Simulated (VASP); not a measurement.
# ZrS: single point with r2SCAN

Crystal: ZrS.

```
CELL_PARAMETERS angstrom
0.00231 2.59023 2.57848
2.57127 0.00471 2.57608
2.60343 2.61999 -0.02745
ATOMIC_POSITIONS crystal
Zr 0.96531 0.01044 0.99769
S 0.52237 0.46937 0.48833
```

This cell differs from its parent crystal: atoms moved at random and the cell strained at random.

```
Program             : VASP 6.6.1
Task                : single point
Functional          : r2SCAN
Potentials or basis : VASP PAW PBE potentials, release 64 (Zr_sv, S)
Cutoff              : 520 eV
k mesh              : 10 × 10 × 10
Occupations         : gaussian, width 0.1 eV
Spin                : no spin polarisation
```

* Pressure: 5.4 GPa
* Largest force: 1.213 eV/Å
* Band gap on the k mesh: zero (band 9 reaches 12.83 eV, above the bottom of band 10 at 10.05 eV)

Forces in eV/Å, atoms in the order of the input:
```
Zr  -0.905  0.757  0.282
S    0.905 -0.757 -0.282
```

Stress tensor (GPa, compression positive):
```
7.67 0.08 0.57
0.08 5.12 0.13
0.57 0.13 3.29
```

Levels at points of the mesh, in eV from the Fermi level:
| k point | band 5 | band 6 | band 7 | band 8 | band 9 | band 10 | band 11 | band 12 | band 13 | band 14 |
| --- | --- | --- | --- | --- | --- | --- | --- | --- | --- | --- |
| (0.00, 0.00, 0.00) | -16.94 | -4.31 | -4.25 | -4.20 | -1.59 | -1.24 | -1.02 | -0.48 | -0.33 | 2.60 |
| (0.50, 0.00, 0.00) | -15.25 | -8.66 | -6.70 | -6.57 | 1.46 | 1.63 | 1.95 | 2.32 | 5.66 | 6.13 |
| (0.00, 0.50, 0.00) | -15.23 | -8.66 | -6.67 | -6.51 | 1.37 | 1.59 | 2.00 | 2.18 | 5.50 | 5.73 |
| (0.50, 0.50, 0.00) | -16.04 | -6.81 | -5.35 | -5.09 | -3.14 | 0.70 | 2.52 | 2.58 | 3.30 | 3.72 |
| (0.00, 0.00, 0.50) | -15.27 | -8.66 | -6.46 | -6.36 | 1.32 | 1.43 | 1.85 | 2.11 | 5.36 | 5.42 |
| (0.50, 0.00, 0.50) | -16.04 | -6.81 | -5.27 | -4.94 | -3.36 | 0.65 | 2.48 | 2.55 | 3.15 | 3.83 |
| (0.00, 0.50, 0.50) | -16.04 | -6.76 | -5.23 | -5.02 | -3.38 | 0.68 | 2.46 | 2.56 | 3.11 | 3.84 |
| (0.50, 0.50, 0.50) | -15.23 | -8.66 | -6.61 | -6.41 | 1.31 | 1.46 | 2.01 | 2.09 | 5.28 | 5.51 |

Run time: 12 min on 1 thread of Intel(R) Xeon(R) Platinum 8375C CPU @ 2.90GHz (Ice Lake), on a shared host, peak memory 0.38 GiB.

Caveat: the cell differs from its parent crystal (atoms moved at random and the cell strained at random); the PAW data sets were made with another functional, which shifts forces and pressure a little.
